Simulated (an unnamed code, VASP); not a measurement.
In5GaAs6 in VASP and in the unnamed code

```
In Ga As
1.0
     4.31857    0.00000    0.00000
     0.00000    4.31857    0.00000
     0.00000    0.00000   18.38898
In Ga As
5 1 6
Direct
  0.50000 0.50000 0.15918
  0.00000 0.00000 0.32955
  0.50000 0.50000 0.50000
  0.00000 0.00000 0.67045
  0.50000 0.50000 0.84082
  0.00000 0.00000 0.00000
  0.50000 0.00000 0.24434
  0.00000 0.50000 0.41477
  0.50000 0.00000 0.58523
  0.00000 0.50000 0.75566
  0.50000 0.00000 0.92652
  0.00000 0.50000 0.07348
```

Alike in both runs: functional PBE; k mesh 10 × 10 × 2; occupations gaussian, width 0.1 eV; no spin polarisation.

The unnamed code relaxed the structure, and its values are those at the end. VASP's run is a single point on that final structure, the one shown.

```csv
,VASP,unnamed code
version,VASP 6.6.1,unnamed code
potentials or method,"VASP PAW PBE potentials, release 64 (In_d, Ga_d, As)","scalar-relativistic, plane waves, PAW"
plane-wave cutoff (eV),520,420
valence electrons in the cell,108,168
```

```csv
,VASP,unnamed code,unnamed code less VASP
gap on the k mesh at the Fermi level (eV),none,none,-
pressure (GPa),0.1,0.0,-0.06
```

A gap of «none» marks a metal or a gap that the smearing closes. VASP's potentials hold 108 valence electrons a cell and the unnamed code's 168, so a difference there can come from the potentials and not from the codes.

Run times:

|  | VASP | unnamed code |
| --- | --- | --- |
| wall time | not given | 46 s |
| run on | 1 core | 4 threads |
| processor | Intel Xeon 8259CL | Intel Xeon 6975P-C (Granite Rapids) |
| launch command | `mpirun -np 1 vasp_std > vasp.out` | `dft run input.yaml --threads 4 --pin off --max-ram 8192MiB --backend cpu --events-out ev --progress --plain --runs-dir out` |

Each time is that of a single run on a host shared with other jobs, which can slow it. The unnamed code's time covers its whole relaxation, of 2 steps. The unnamed code was a development build.
